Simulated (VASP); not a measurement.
The system is LaH.

```
La H
1.0
     3.34680    0.00000    0.00000
     0.00000    3.34680    0.00000
     0.00000    0.00000    3.34680
La H
1 1
Direct
  0.00000 0.00000 0.00000
  0.50000 0.50000 0.50000
```

The cell was generated, and may not be a known phase.

```yaml
Program: VASP 6.6.1
Task: relaxation of cell and atoms
Functional: PBE
Potentials_or_basis: VASP PAW PBE potentials, release 64 (La, H)
Cutoff: 500 eV
k_mesh: 6 × 6 × 6
Occupations: gaussian, width 0.2 eV
Spin: no spin polarisation
```

At the start: pressure -2.9 GPa; volume 18.74 Å³/atom.

Question: How do energy, volume and symmetry change on relaxing?

Answer: Over 3 steps the energy falls by 14.5 meV/atom and the volume is 17.33 Å³/atom (-7.5 %); space group Pm-3m (No. 221, to 0.1 Å) before and after.

Step by step:
```
step  energy change (eV)  largest force (eV/Å)  pressure (GPa)  volume (Å³)
   1              0.0000                0.0000           -2.87        37.49
   2             -0.0241                0.0000           -1.32        35.69
   3             -0.0289                0.0000           -0.13        34.66
```

Final structure:
```xyz
2
Lattice="3.2604 0.0000 0.0000 0.0000 3.2604 0.0000 0.0000 0.0000 3.2604" Properties=species:S:1:pos:R:3 pbc="T T T"
La    0.0000    0.0000    0.0000
H     1.6302    1.6302    1.6302
```

Timing: the PBE cell relaxation behind this (2 atoms in its input) needed 23 s of wall time on one MPI rank of Intel Xeon 8481C. Command: `mpirun -np 1 vasp_std > vasp.out`. The host was shared with other jobs, which can slow a run.
